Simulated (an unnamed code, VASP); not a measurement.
# One calculation of KMgF3, two programs

INCAR

```
SYSTEM = KMgF3
  ALGO = Normal
  EDIFF = 1E-6
  ENCUT = 600
  GGA = PS
  GGA_COMPAT = .False.
  ISIF = 2
  ISMEAR = 0
  LASPH = .True.
  LCHARG = .False.
  LREAL = .False.
  LWAVE = .False.
  NBANDS = 24
  NELM = 120
  PREC = Accurate
  SIGMA = 0.05
```

The input KPOINTS:

```
k-points
0
Gamma
  6 6 6
  0 0 0
```

The input POSCAR:

```
KMgF3
1.0
    3.9885460325      0.1035985982      0.1035985982
    0.1035985982      3.9885460325      0.1035985982
    0.1035985982      0.1035985982      3.9885460325
K Mg F
1 1 3
Direct
    0.5000000000      0.5000000000      0.5000000000
    0.0000000000      0.0000000000      0.0000000000
    0.5000000000      0.0000000000      0.0000000000
    0.0000000000      0.5000000000      0.0000000000
    0.0000000000      0.0000000000      0.5000000000
```

Input for the unnamed code:

```yaml
crystal:
  lattice:
    - [3.9885460325, 0.1035985982, 0.1035985982]
    - [0.1035985982, 3.9885460325, 0.1035985982]
    - [0.1035985982, 0.1035985982, 3.9885460325]
  atoms:
    - { symbol: K, position: [0.5, 0.5, 0.5] }
    - { symbol: Mg, position: [0.0, 0.0, 0.0] }
    - { symbol: F, position: [0.5, 0.0, 0.0] }
    - { symbol: F, position: [0.0, 0.5, 0.0] }
    - { symbol: F, position: [0.0, 0.0, 0.5] }
basis:
  ecutwfc: 420
kpoints:
  mp_grid: { grid: [6, 6, 6] }
hamiltonian:
  xc: pbesol
scf:
  occupations: { method: gaussian, width: 0.05 }
output:
  forces: true
  stress: true
  eigenvalues: true
```

Alike in both runs: task single point; functional PBEsol; k mesh 6 × 6 × 6; occupations gaussian, width 0.05 eV; no spin polarisation.

|  | VASP | unnamed code |
| --- | --- | --- |
| version | VASP 6.6.1 | unnamed code |
| potentials or method | VASP PAW PBE potentials, release 64 (K_sv, Mg, F) | scalar-relativistic, plane waves, PAW |
| plane-wave cutoff (eV) | 600 | 420 |
| valence electrons in the cell | 32 | 40 |

|  | VASP | unnamed code | unnamed code less VASP |
| --- | --- | --- | --- |
| gap on the k mesh at the Fermi level (eV) | 7.03 | 7.05 | +0.022 |
| least direct gap on the mesh (eV) | 7.26 | 7.28 | +0.020 |
| pressure (GPa) | 0.0 | 0.4 | +0.48 |
| traceless stress, the component that is largest in VASP (GPa) | -2.39 | -2.35 | +0.037 |

VASP's potentials were made for PBE, not for PBEsol. With one functional, cell and mesh, what is left measures potentials, basis and numerics. VASP's potentials hold 32 valence electrons a cell and the unnamed code's 40, so a difference there can come from the potentials and not from the codes.

Cost of the runs:

|  | unnamed code | VASP |
| --- | --- | --- |
| wall time | 2.7 s | not given |
| run on | 1 thread | 1 core |
| processor | Arm Neoverse V1 | Intel Xeon 8259CL |
| launch command | `dft run input.yaml --threads 1 --pin off --max-ram 2560MiB --backend cpu --events-out ev --progress --plain --runs-dir out` | `mpirun -np 1 vasp_std > vasp.out` |

Each run was timed once on a host shared with other jobs, which can slow it. A run may also have computed things that aren't shown. The unnamed code was a development build. These times show the scale of the cost.
